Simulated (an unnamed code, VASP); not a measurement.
## ZrB2: VASP beside the unnamed code

Contents of POSCAR:

```
ZrB2
1.0
    3.1700000000      0.0000000000      0.0000000000
   -1.5850000000      2.7453005300      0.0000000000
    0.0000000000      0.0000000000      3.5330000000
Zr B
1 2
Direct
    0.0000000000      0.0000000000      0.0000000000
    0.6666666667      0.3333333333      0.5000000000
    0.3333333333      0.6666666667      0.5000000000
```

Contents of INCAR.step1:

```
SYSTEM = ZrB2
ALGO     = Normal         ! electronic algorithm
EDIFF    = 1E-5           ! SCF threshold, eV
ENCUT    = 520            ! plane-wave cutoff, eV
GGA      = PE             ! functional
ISIF     = 2              ! what is computed and relaxed
ISMEAR   = -1             ! smearing method
LASPH    = .True.         ! aspherical terms in the spheres
LREAL    = .False.        ! projectors in reciprocal space
LWAVE    = .True.         ! write WAVECAR
NBANDS   = 16             ! bands
NELM     = 80             ! most SCF steps
PREC     = Accurate       ! precision mode
SIGMA    = 0.05           ! smearing width, eV
```

Contents of INCAR.step2:

```
SYSTEM = ZrB2
AEXX     = 0.25           ! exact-exchange fraction
ALGO     = Normal         ! electronic algorithm
EDIFF    = 1E-6           ! SCF threshold, eV
ENCUT    = 520            ! plane-wave cutoff, eV
GGA      = PE             ! functional
ISIF     = 2              ! what is computed and relaxed
ISMEAR   = -1             ! smearing method
ISTART   = 1            
LASPH    = .True.         ! aspherical terms in the spheres
LCHARG   = .True.         ! write CHGCAR
LELF     = .True.         ! ELF
LHFCALC  = .True.         ! exact exchange
LREAL    = .False.        ! projectors in reciprocal space
LVHAR    = .True.       
LWAVE    = .False.        ! write WAVECAR
NBANDS   = 16             ! bands
NELM     = 80             ! most SCF steps
PREC     = Accurate       ! precision mode
PRECFOCK = Normal       
SIGMA    = 0.05           ! smearing width, eV
```

Contents of KPOINTS:

```
k-points
0
Gamma
  6 6 6
  0 0 0
```

input

```
crystal:
  lattice:
    - [3.17, 0.0, 0.0]
    - [-1.585, 2.74530053, 0.0]
    - [0.0, 0.0, 3.533]
  atoms:
    - { symbol: Zr, position: [0.0, 0.0, 0.0] }
    - { symbol: B, position: [0.6666666667, 0.3333333333, 0.5] }
    - { symbol: B, position: [0.3333333333, 0.6666666667, 0.5] }
hamiltonian:
  xc: pbe0
  pseudopotentials: { kind: paw }
kpoints:
  mp_grid: { grid: [6, 6, 6] }
scf:
  occupations: { method: fermi_dirac, width: 0.05 }
output:
  forces: true
  stress: true
  eigenvalues: true
```

Alike in both runs: task single point; functional PBE0; k mesh 6 × 6 × 6; occupations fermi-dirac, width 0.05 eV; no spin polarisation.

|  | VASP | unnamed code |
| --- | --- | --- |
| version | VASP 6.6.1 | unnamed code |
| potentials or method | VASP PAW PBE potentials, release 64 (Zr_sv, B) | unnamed-code PAW |
| plane-wave cutoff (eV) | 520 | 420 |
| valence electrons in the cell | 18 | 18 |

```csv
,VASP,unnamed code,unnamed code less VASP
gap on the k mesh at the Fermi level (eV),none,none,-
pressure (GPa),-2.2,-2.2,-0.05
"traceless stress, the component that is largest in VASP (GPa)",-1.36,-1.36,-0.004
```

A gap of «none» marks a metal or a gap that the smearing closes.

The k mesh is coarse, so the values compare programs but aren't converged.

Run times:

|  | VASP | unnamed code |
| --- | --- | --- |
| wall time | not given | 24 s |
| run on | 1 core | 2 threads |
| processor | virtual AMD Turin | AMD EPYC 7R13 (Zen 3) |
| GPUs | none | 1 NVIDIA H100 GPU |
| launch command | `mpirun -np 1 vasp_std > vasp.out` | not recorded |

Each time is that of a single run on a host shared with other jobs, which can slow it. A time includes anything else that the run computed. The unnamed code was a development build. These times show the scale of the cost.
